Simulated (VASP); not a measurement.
Here is a VASP 6.6.1 calculation.

INCAR

```
SYSTEM = MnSi
PREC = Accurate ; ENCUT = 520
EDIFF = 1E-7 ; ISMEAR = 0
SIGMA = 0.1 ; LREAL = .False.
LASPH = .True. ; NELM = 100
ALGO = Normal ; ISIF = 2
LWAVE = .False. ; LCHARG = .False.
NBANDS = 44
```

File KPOINTS:

```
regular mesh
0
Gamma
  4 4 4
  0 0 0
```

The input POSCAR:

```
MnSi
1.0
    4.4184114511      0.0000000000      0.0000000000
    0.0000000000      4.4184114511      0.0000000000
    0.0000000000      0.0000000000      4.4184114511
Mn Si
4 4
Direct
    0.3621833213      0.1378166787      0.8621833213
    0.1378166787      0.8621833213      0.3621833213
    0.8621833213      0.3621833213      0.1378166787
    0.6378166787      0.6378166787      0.6378166787
    0.6544922303      0.8455077697      0.1544922303
    0.8455077697      0.1544922303      0.6544922303
    0.1544922303      0.6544922303      0.8455077697
    0.3455077697      0.3455077697      0.3455077697
```

Potentials or basis: VASP PAW LDA potentials, release 64 (Mn_pv, Si).

Launch:

```bash
$ cat potpaw_LDA.64/Mn_pv/POTCAR potpaw_LDA.64/Si/POTCAR > POTCAR
$ mpirun -np 1 vasp_std > vasp.out
```

(1) Estimate the band gap on the k mesh.

(2) What does it give for the largest force?

Results:

(1) zero (bands 34 and 35 overlap by 0.41 eV).

(2) 0.016 eV/Å.

Caveat: the run has no spin polarisation.

The LDA single point behind this (8 atoms in its input) needed 71 s on one MPI rank of AMD EPYC 7R43 (Zen 3). The host was shared, so the time is rough.
